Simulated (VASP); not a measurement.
# GaGe3 (Pm-3m) in VASP: notebook

The runs below take GaGe3 through single point, with LDA.

All numbers are computed with VASP 6.6.1; they aren't measurements. Logs are shortened: lines on timing, memory, paths and dates and some standing lists are left out, and cuts for length are marked.

## 1. The cell of the first run

It takes space group Pm-3m (No. 221, cubic). Conventional cell: a = 4.278 Å, b = 4.278 Å, c = 4.278 Å, α = 90.00°, β = 90.00°, γ = 90.00°. Ga (site symmetry m-3m) has 12 Ge at 3.03 Å within 4.0 Å. Within 4.0 Å of Ge (site symmetry 4/mmm) lie 4 Ga at 3.03 Å and 8 Ge at 3.03 Å.

## 2. Single point, LDA

Input file INCAR:

```
SYSTEM = GaGe3
ALGO = Normal ; EDIFF = 1E-6
ENCUT = 500 ; GGA = CA
GGA_COMPAT = .False. ; ISIF = 2
ISMEAR = 1 ; LASPH = .True.
LCHARG = .False. ; LREAL = .False.
LWAVE = .False. ; NBANDS = 36
NELM = 120 ; PREC = Accurate
SIGMA = 0.1
```

Input file KPOINTS:

```
k-points
0
Gamma
  5 5 5
  0 0 0
```

Input file POSCAR:

```
GaGe3
1.0
    4.2784660000      0.0000000000      0.0000000000
    0.0000000000      4.2784660000      0.0000000000
    0.0000000000      0.0000000000      4.2784660000
Ga Ge
1 3
Direct
    0.0000000000      0.0000000000      0.0000000000
    0.0000000000      0.5000000000      0.5000000000
    0.5000000000      0.0000000000      0.5000000000
    0.5000000000      0.5000000000      0.0000000000
```

Potentials or basis: VASP PAW LDA potentials, release 64 (Ga_d, Ge_d).

The run is started by

```sh
$ cat potpaw_LDA.64/Ga_d/POTCAR potpaw_LDA.64/Ge_d/POTCAR > POTCAR
$ mpirun -np 1 vasp_std > vasp.out
```

OUTCAR:

```text
SYSTEM = GaGe3
   EDIFF = 1E-6
   ENCUT = 500
   GGA = CA
   ISIF = 2
   ISMEAR = 1
   LASPH = .True.
   LREAL = .False.
   NELM = 120
   PREC = Accurate

 ion  position               nearest neighbor table
   1  0.000  0.000  0.000-
   2  0.000  0.500  0.500-
   3  0.500  0.000  0.500-
   4  0.500  0.500  0.000-

  LATTYP: Found a simple cubic cell.
 ALAT       =     4.2784660000

  Lattice vectors:

 A1 = (   4.2784660000,   0.0000000000,   0.0000000000)
 A2 = (   0.0000000000,   4.2784660000,   0.0000000000)
 A3 = (   0.0000000000,   0.0000000000,   4.2784660000)

Analysis of symmetry for initial positions (statically):
=====================================================================
 Subroutine PRICEL returns:
 Original cell was already a primitive cell.

 Routine SETGRP: Setting up the symmetry group for a
 simple cubic supercell.

 Subroutine GETGRP returns: Found 48 space group operations
 (whereof 48 operations were pure point group operations)
 out of a pool of 48 trial point group operations.

The static configuration has the point symmetry O_h .

Analysis of symmetry for dynamics (positions and initial velocities):
=====================================================================
 Subroutine PRICEL returns:
 Original cell was already a primitive cell.

 Routine SETGRP: Setting up the symmetry group for a
 simple cubic supercell.

 Subroutine GETGRP returns: Found 48 space group operations
 (whereof 48 operations were pure point group operations)
 out of a pool of 48 trial point group operations.

The dynamic configuration has the point symmetry O_h .

 Subroutine INISYM returns: Found 48 space group operations
 (whereof 48 operations are pure point group operations),
 and found     1 'primitive' translations

----------------------------------------------------------------------------------------

                                     Primitive cell

  volume of cell :      78.3185

  direct lattice vectors                    reciprocal lattice vectors
     4.278466000  0.000000000  0.000000000     0.233728631  0.000000000  0.000000000
     0.000000000  4.278466000  0.000000000     0.000000000  0.233728631  0.000000000
     0.000000000  0.000000000  4.278466000     0.000000000  0.000000000  0.233728631

  length of vectors
     4.278466000  4.278466000  4.278466000     0.233728631  0.233728631  0.233728631

  position of ions in fractional coordinates (direct lattice)
     0.000000000  0.000000000  0.000000000
     0.000000000  0.500000000  0.500000000
     0.500000000  0.000000000  0.500000000
     0.500000000  0.500000000  0.000000000

  ion indices of the primitive-cell ions
   primitive index   ion index
                 1           1
                 2           2
                 3           3
                 4           4

----------------------------------------------------------------------------------------

 KPOINTS: k-points

Automatic generation of k-mesh.
 Grid dimensions read from file:
 generate k-points for:    5    5    5

 Generating k-lattice:

  Cartesian coordinates                     Fractional coordinates (reciprocal lattice)
     0.046745726  0.000000000  0.000000000     0.200000000  0.000000000  0.000000000
     0.000000000  0.046745726  0.000000000     0.000000000  0.200000000  0.000000000
     0.000000000  0.000000000  0.046745726     0.000000000  0.000000000  0.200000000

  Length of vectors
     0.046745726  0.046745726  0.046745726

  Shift w.r.t. Gamma in fractional coordinates (k-lattice)
     0.000000000  0.000000000  0.000000000

 Subroutine IBZKPT returns following result:
 ===========================================

 Found     10 irreducible k-points:

 Following reciprocal coordinates:
            Coordinates               Weight
  0.000000  0.000000  0.000000      1.000000
  0.200000  0.000000  0.000000      6.000000
  0.400000  0.000000  0.000000      6.000000
  0.200000  0.200000  0.000000     12.000000
  0.400000  0.200000  0.000000     24.000000
  0.400000  0.400000  0.000000     12.000000
  0.200000  0.200000  0.200000      8.000000
  0.400000  0.200000  0.200000     24.000000
  0.400000  0.400000  0.200000     24.000000
  0.400000  0.400000  0.400000      8.000000
   k-points           NKPTS =     10   k-points in BZ     NKDIM =     10   number of bands    NBANDS=     36
   number of dos      NEDOS =    301   number of ions     NIONS =      4
   total plane-waves  NPLWV =  32768
   dimension x,y,z NGX =    32 NGY =   32 NGZ =   32
   dimension x,y,z NGXF=    64 NGYF=   64 NGZF=   64
   ions per type =               1   3
   NGX,Y,Z   is equivalent  to a cutoff of  12.43, 12.43, 12.43 a.u.
   NGXF,Y,Z  is equivalent  to a cutoff of  24.87, 24.87, 24.87 a.u.
 SYSTEM =  GaGe3
   PREC   = accura    normal or accurate (medium, high low for compatibility)
   ISTART =      0    job   : 0-new  1-cont  2-samecut
   ICHARG =      2    charge: 1-file 2-atom 10-const
   ISPIN  =      1    spin polarized calculation?
   LNONCOLLINEAR =      F non collinear calculations
   LSORBIT =      F    spin-orbit coupling
   LASPH  =      T    aspherical Exc in radial PAW
   ENCUT  =  500.0 eV  36.75 Ry    6.06 a.u.   7.80  7.80  7.80*2*pi/ulx,y,z
   NELM   =    120;   NELMIN=  2; NELMDL= -5     # of ELM steps
   EDIFF  = 0.1E-05   stopping-criterion for ELM
   LREAL  =      F    real-space projection
   EDIFFG = 0.1E-04   stopping-criterion for IOM
   NSW    =      0    number of steps for IOM
   IBRION =     -1    ionic relax: 0-MD 1-quasi-New 2-CG
   NFREE  =      0    steps in history (QN), initial steepest desc. (CG)
   ISIF   =      2    stress and relaxation
   ISYM   =      2    0-nonsym 1-usesym 2-fastsym
   POTIM  = 0.5000    time-step for ionic-motion
   TEBEG  =    0.0;   TEEND  =   0.0 temperature during run
   PSTRESS=    0.0 pullay stress
   NELECT =      55.0000    total number of electrons
   NUPDOWN=      -1.0000    fix difference up-down
   EMIN   =  10.00;   EMAX   =-10.00  energy-range for DOS
   EFERMI =   0.00;   METHOD = LEGACY
   ISMEAR =     1;   SIGMA  =   0.10  broadening in eV -4-tet -1-fermi 0-gaus
   EFERMI_NEDOS =   21; number of points for ismear=-14 and -15
   IALGO  =     38    algorithm
   IMIX   =      4    mixing-type and parameters
     AMIX     =   0.40;   BMIX     =  1.00
     AMIX_MAG =   1.60;   BMIX_MAG =  1.00
  volume/ion in A,a.u.               =      19.58       132.13
  Fermi-wavevector in a.u.,A,eV,Ry     =   1.455150  2.749834 28.809797  2.117460
  Thomas-Fermi vector in A             =   2.572218
   LORBIT       =      0    0 simple, 1 ext, 2 COOP (PROOUT), +10 PAW based schemes
   GGA     = CA    functional components
   LHFCALC =     F    Hartree Fock is set to
   AEXX    =    0.0000 exact exchange contribution
   IVDW    =     0    specifies the selected vdW correction
   LEPSILON=     F    determine dielectric tensor
   LRPA    =     F    only Hartree local field effects (RPA)
 non-spin polarized calculation
 Methfessel and Paxton  Order N= 1 SIGMA  =   0.10
  energy-cutoff  :      500.00
  volume of cell :       78.32
 maximum number of plane-waves:      1993
 NGX is ok and might be reduce to    32

 number of electron      54.9999920 magnetization

 Free energy of the ion-electron system (eV)
  ---------------------------------------------------
  ext. energy  EPLUGINS =         0.00000000
  ---------------------------------------------------
  free energy    TOTEN  =       -18.10977986 eV

  energy without entropy =      -18.11321764  energy(sigma->0) =      -18.11092579

 E-fermi :   5.6249     XC(G=0): -11.3271

 val. band max:        5.5325933669   @ k =   0.4000   0.2000   0.0000
 cond. band min:       5.7141165068   @ k =   0.4000   0.4000   0.0000
 fundamental gap:      0.1815231399
 Fermi energy:         5.6249329621

 k-point     1 :       0.0000    0.0000    0.0000
  band No.  band energies     occupation
      1     -19.0420      2.00000
      2     -19.0420      2.00000
      3     -19.0420      2.00000
      4     -19.0310      2.00000
      5     -19.0008      2.00000
      6     -19.0008      2.00000
[... 28 lines left out ...]
     35      12.5668      0.00000
     36      12.9546      0.00000

 k-point     2 :       0.2000    0.0000    0.0000
  band No.  band energies     occupation
      1     -19.0404      2.00000
      2     -19.0308      2.00000
      3     -19.0308      2.00000
      4     -19.0239      2.00000
      5     -18.9998      2.00000
      6     -18.9944      2.00000
[... 28 lines left out ...]
     35      13.2774      0.00000
     36      13.9308      0.00000

 k-point     3 :       0.4000    0.0000    0.0000
  band No.  band energies     occupation
      1     -19.0376      2.00000
      2     -19.0085      2.00000
      3     -19.0018      2.00000
      4     -19.0018      2.00000
      5     -18.9975      2.00000
      6     -18.9801      2.00000
[... 28 lines left out ...]
     35      12.0729      0.00000
     36      12.0729      0.00000

 k-point     4 :       0.2000    0.2000    0.0000
  band No.  band energies     occupation
      1     -19.0321      2.00000
      2     -19.0265      2.00000
      3     -19.0264      2.00000
      4     -19.0151      2.00000
      5     -18.9967      2.00000
      6     -18.9894      2.00000
[... 28 lines left out ...]
     35      12.4484      0.00000
     36      13.3986      0.00000

 k-point     5 :       0.4000    0.2000    0.0000
  band No.  band energies     occupation
      1     -19.0274      2.00000
      2     -19.0117      2.00000
      3     -18.9999      2.00000
      4     -18.9985      2.00000
      5     -18.9956      2.00000
      6     -18.9818      2.00000
[... 109 lines left out ...]
 k-point     8 :       0.4000    0.2000    0.2000
  band No.  band energies     occupation
      1     -19.0231      2.00000
      2     -19.0110      2.00000
      3     -19.0064      2.00000
      4     -18.9951      2.00000
      5     -18.9914      2.00000
      6     -18.9856      2.00000
[... 28 lines left out ...]
     35      12.6346      0.00000
     36      13.1123      0.00000

 k-point     9 :       0.4000    0.4000    0.2000
  band No.  band energies     occupation
      1     -19.0130      2.00000
      2     -19.0089      2.00000
      3     -19.0050      2.00000
      4     -19.0010      2.00000
      5     -18.9980      2.00000
      6     -18.9857      2.00000
[... 28 lines left out ...]
     35      12.1435      0.00000
     36      13.9408      0.00000

 k-point    10 :       0.4000    0.4000    0.4000
  band No.  band energies     occupation
      1     -19.0133      2.00000
      2     -19.0091      2.00000
      3     -19.0091      2.00000
      4     -19.0061      2.00000
      5     -19.0030      2.00000
      6     -19.0030      2.00000
[... 28 lines left out ...]
     35      13.8449      0.00000
     36      13.8449      0.00000

------------------------ aborting loop because EDIFF is reached ----------------------------------------

  FORCE on cell =-STRESS in cart. coord.  units (eV):
  Direction    XX          YY          ZZ          XY          YZ          ZX
  --------------------------------------------------------------------------------------
  -------------------------------------------------------------------------------------
  Total       -2.7711377     -2.7711377     -2.7711377      0.0000000     -0.0000000      0.0000000
  in kB      -56.6897353    -56.6897353    -56.6897353      0.0000000     -0.0000000      0.0000000
  external PRESSURE =     -56.6897353 kB  Pullay stress =       0.0000000 kB

 VOLUME and BASIS-vectors are now :
 -----------------------------------------------------------------------------
  energy-cutoff  :      500.00
  volume of cell :       78.32
      direct lattice vectors                 reciprocal lattice vectors
     4.278466000  0.000000000  0.000000000     0.233728631  0.000000000  0.000000000
     0.000000000  4.278466000  0.000000000     0.000000000  0.233728631  0.000000000
     0.000000000  0.000000000  4.278466000     0.000000000  0.000000000  0.233728631

 POSITION                                       TOTAL-FORCE (eV/Angst)
 -----------------------------------------------------------------------------------
      0.00000      0.00000      0.00000         0.000000      0.000000      0.000000
      0.00000      2.13923      2.13923         0.000000      0.000000      0.000000
      2.13923      0.00000      2.13923         0.000000      0.000000      0.000000
      2.13923      2.13923      0.00000         0.000000      0.000000      0.000000
 -----------------------------------------------------------------------------------
    total drift:                                0.000000     -0.000000     -0.000000

  FREE ENERGIE OF THE ION-ELECTRON SYSTEM (eV)
  ---------------------------------------------------
  free  energy   TOTEN  =       -18.1097798590 eV

  energy  without entropy=      -18.1132176371  energy(sigma->0) =      -18.11092579
```

It took 11 s on 1 thread of Intel Xeon (Emerald Rapids), shared host; peak memory 0.16 GiB.

What came out:

- Free energy: -18.1098 eV
- Pressure: -5.7 GPa
- Band gap on the k mesh: zero (an odd number of electrons rules out a gap without spin polarisation)

Levels at points of the mesh, in eV from the Fermi level:
| k point | band 24 | band 25 | band 26 | band 27 | band 28 | band 29 | band 30 | band 31 |
| --- | --- | --- | --- | --- | --- | --- | --- | --- |
| (0.00, 0.00, 0.00) | -3.52 | -3.52 | -3.52 | -3.14 | 2.79 | 2.79 | 2.79 | 3.73 |

Caveat: the cell stands under tension; an odd number of electrons without spin polarisation forces a metal; a magnetic or distorted state may lie lower.

## 3. Single point, LDA, non-collinear spin, zero start, spin-orbit coupling

Input file INCAR:

```
SYSTEM = GaGe3
PREC = Accurate
ENCUT = 500
EDIFF = 1E-6
ISMEAR = 1
SIGMA = 0.1
LREAL = .False.
LASPH = .True.
NELM = 200
ALGO = Normal
ISIF = 2
LWAVE = .False.
LCHARG = .True.
LNONCOLLINEAR = .True.
MAGMOM = 0 0 0 0 0 0 0 0 0 0 0 0
LORBIT = 11
LSORBIT = .True.
GGA_COMPAT = .False.
LORBMOM = .True.
GGA = CA
LVHAR = .True.
NBANDS = 69
```

Input file KPOINTS:

```
Automatic mesh
0
Gamma
  5 5 5
  0 0 0
```

POSCAR is that of step 2.

Potentials or basis: VASP PAW LDA potentials, release 64 (Ga_d, Ge_d).

The run is started by

```sh
$ cat potpaw_LDA.64/Ga_d/POTCAR potpaw_LDA.64/Ge_d/POTCAR > POTCAR
$ mpirun -np 1 vasp_ncl > vasp.out
```

OUTCAR:

```text
SYSTEM = GaGe3
   PREC = Accurate
   ENCUT = 500
   EDIFF = 1E-6
   ISMEAR = 1
   LREAL = .False.
   LASPH = .True.
   NELM = 200
   ISIF = 2
   LNONCOLLINEAR = .True.
   LORBIT = 11
   LSORBIT = .True.
   GGA = CA

 ion  position               nearest neighbor table
   1  0.000  0.000  0.000-
   2  0.000  0.500  0.500-
   3  0.500  0.000  0.500-
   4  0.500  0.500  0.000-

  LATTYP: Found a simple cubic cell.
 ALAT       =     4.2784660000

  Lattice vectors:

 A1 = (   4.2784660000,   0.0000000000,   0.0000000000)
 A2 = (   0.0000000000,   4.2784660000,   0.0000000000)
 A3 = (   0.0000000000,   0.0000000000,   4.2784660000)

[... 1033 lines left out ...]
     0.0000000     0.0000000     0.0000000     0.0000000     0.0000000     0.0000000     0.0000000
     0.0000000     0.0000000     0.0000000     0.0000000     0.0000000     0.0000000     0.0000000
     0.0000000     0.0000000     0.0000000     0.0000000     0.0000000     0.0000000     0.0000000
     0.0000000     0.0000000     0.0000000     0.0000000     0.0000000     0.0000000     0.0000000

 total charge

# of ion       s       p       d       tot
------------------------------------------
    1        1.070   0.512   9.956  11.538
    2        1.284   0.878  10.011  12.172
    3        1.284   0.878  10.011  12.172
    4        1.284   0.878  10.011  12.172
--------------------------------------------------
tot          4.922   3.144  39.989  48.056

 magnetization (x)

# of ion       s       p       d       tot
------------------------------------------
    1       -0.000   0.000   0.000   0.000
    2       -0.000  -0.000   0.000  -0.000
    3        0.000   0.000   0.000   0.000
    4       -0.000   0.000   0.000  -0.000
--------------------------------------------------
tot         -0.000   0.000   0.000   0.000

 magnetization (y)

# of ion       s       p       d       tot
------------------------------------------
    1       -0.000   0.000  -0.000  -0.000
    2       -0.000   0.000  -0.000  -0.000
    3       -0.000  -0.000   0.000  -0.000
    4        0.000  -0.000   0.000  -0.000
--------------------------------------------------
tot          0.000  -0.000  -0.000  -0.000

 magnetization (z)

# of ion       s       p       d       tot
------------------------------------------
    1       -0.000  -0.000  -0.000  -0.000
    2        0.000   0.000  -0.000   0.000
    3       -0.000  -0.000   0.000  -0.000
    4        0.000  -0.000   0.000  -0.000
--------------------------------------------------
tot         -0.000   0.000  -0.000   0.000
```

OSZICAR:

```text
N       E                     dE             d eps       ncg     rms          rms(c)
DAV:   1     0.603599619744E+03    0.60360E+03   -0.23836E+04  1657   0.413E+03
DAV:   2     0.119448025296E+03   -0.48415E+03   -0.46441E+03  1380   0.102E+03
DAV:   3    -0.578832072630E+01   -0.12524E+03   -0.12034E+03  1453   0.266E+02
DAV:   4    -0.177264508458E+02   -0.11938E+02   -0.11568E+02  1608   0.884E+01
DAV:   5    -0.182007538335E+02   -0.47430E+00   -0.46990E+00  1530   0.191E+01    0.213E+00
DAV:   6    -0.181604895237E+02    0.40264E-01   -0.27100E-01  1750   0.464E+00    0.101E+00
DAV:   7    -0.181435423632E+02    0.16947E-01   -0.28485E-02  1783   0.140E+00    0.254E-01
DAV:   8    -0.181424830875E+02    0.10593E-02   -0.37240E-03  1550   0.545E-01    0.115E-01
DAV:   9    -0.181424107825E+02    0.72305E-04   -0.25403E-04  1911   0.159E-01    0.461E-02
DAV:  10    -0.181424121726E+02   -0.13901E-05   -0.32623E-05  1873   0.723E-02    0.163E-02
DAV:  11    -0.181424121823E+02   -0.97043E-08   -0.34139E-06  1542   0.233E-02
   1 F= -.18142412E+02 E0= -.18143489E+02  d E =0.323008E-02  mag=    -0.0000     0.0000     0.0000
```

stdout:

```text
POSCAR found type information on POSCAR GaGe
 POSCAR found :  2 types and       4 ions
 scaLAPACK will be used
 LDA part: xc-table for (Slater(with rela. corr.)+CA(PZ))
 , standard interpolation
 POSCAR, INCAR and KPOINTS ok, starting setup
 FFT: planning ... GRIDC
 FFT: planning ... GRID_SOFT
 FFT: planning ... GRID
 WAVECAR not read
 entering main loop
```

Run time: 66 s. Hardware: 1 thread of Intel Xeon (Emerald Rapids), shared host; peak memory 0.29 GiB.

What came out:

| Property | Result |
| --- | --- |
| Free energy | -18.1424 eV |
| Pressure | -5.8 GPa |
| Net moment | 0.00 μB per cell |
| Valence electrons inside the program's atomic spheres | Ga 11.54; Ge 12.17 |

Moments on the atoms (μB; x, y, z):
```
Ga  0.00 0.00 0.00
Ge  0.00 0.00 0.00
Ge  0.00 0.00 0.00
Ge  0.00 0.00 0.00
```

Caveat: the cell stands under tension.

The gap in the log of VASP goes by the Fermi energy; the results here count the filled bands.